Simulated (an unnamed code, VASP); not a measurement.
## MoSe2: VASP beside the unnamed code

```xyz
3
Lattice="3.2380 0.0000 0.0000 -1.6190 2.8042 0.0000 0.0000 0.0000 32.6833" Properties=species:S:1:pos:R:3 pbc="T T T"
Se    0.0000    1.8695   14.7243
Se    0.0000    1.8695   17.9583
Mo    0.0000    0.0000   16.3412
```

Alike in both runs: task single point; functional PBE; dispersion D3(BJ); k mesh 9 × 9 × 1; occupations gaussian, width 0.02 eV; no spin polarisation.

|  | VASP | unnamed code |
| --- | --- | --- |
| version | VASP 6.6.1 | unnamed code |
| potentials or method | VASP PAW PBE potentials, release 64 (Se, Mo_sv), cutoff 400 eV | scalar-relativistic, plane waves, PAW |
| valence electrons in the cell | 26 | 46 |

VASP gave:

- gap on the k mesh at the Fermi level (eV): 1.60
- least direct gap on the mesh (eV): 1.60
- rms of the force components (eV/Å): 0.663

Estimate the unnamed code's values.

gap on the k mesh at the Fermi level (eV): 1.60; least direct gap on the mesh (eV): 1.60; rms of the force components (eV/Å): 0.639.

VASP's potentials hold 26 valence electrons a cell and the unnamed code's 46, so a difference there can come from the potentials and not from the codes. The unnamed code's warnings: structure snapped to symmetry.

Run times:

- unnamed code: 10 s of wall time on 2 threads of an Arm Neoverse N1, started by `dft run input.yaml --threads 2 --pin off --max-ram 6144MiB --backend cpu --events-out ev --progress --plain --runs-dir out`.

Each run was timed once on a host shared with other jobs, which can slow it. A run may also have computed things that aren't shown. The unnamed code was a development build.
